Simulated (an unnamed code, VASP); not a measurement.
# Two plane-wave programs on Mo2WBr6

```
W Mo Br
1.0
     0.00000    4.85877    4.85877
     4.85877    0.00000    4.85877
     4.85877    4.85877    0.00000
W Mo Br
1 2 6
Direct
  0.00000 0.00000 0.00000
  0.25000 0.25000 0.25000
  0.75000 0.75000 0.75000
  0.23700 0.76300 0.76300
  0.76300 0.23700 0.76300
  0.76300 0.23700 0.23700
  0.23700 0.76300 0.23700
  0.76300 0.76300 0.23700
  0.23700 0.23700 0.76300
```

Alike in both runs: task single point; functional r2SCAN; k mesh 6 × 6 × 6; no spin polarisation.

|  | VASP | unnamed code |
| --- | --- | --- |
| version | VASP 6.6.1 | unnamed code |
| potentials or method | VASP PAW PBE potentials, release 64 (W_sv, Mo_sv, Br) | PAW plane waves |
| plane-wave cutoff (eV) | 520 | 500 |
| occupations | fermi-dirac, width 0.1 eV | fermi-dirac |
| valence electrons in the cell | 84 | 84 |

The unnamed code gave:

| Item | Value |
| --- | --- |
| pressure (GPa) | 9.5 |
| rms of the force components (eV/Å) | 1.968 |

Question: Which values does VASP return?

Answer: Pressure (GPa): 9.6; rms of the force components (eV/Å): 1.981.

VASP's potentials were made for PBE, not for r2SCAN. Atom by atom the forces differ by 0.013 eV/Å (rms over components).

Spin-orbit coupling is off throughout.
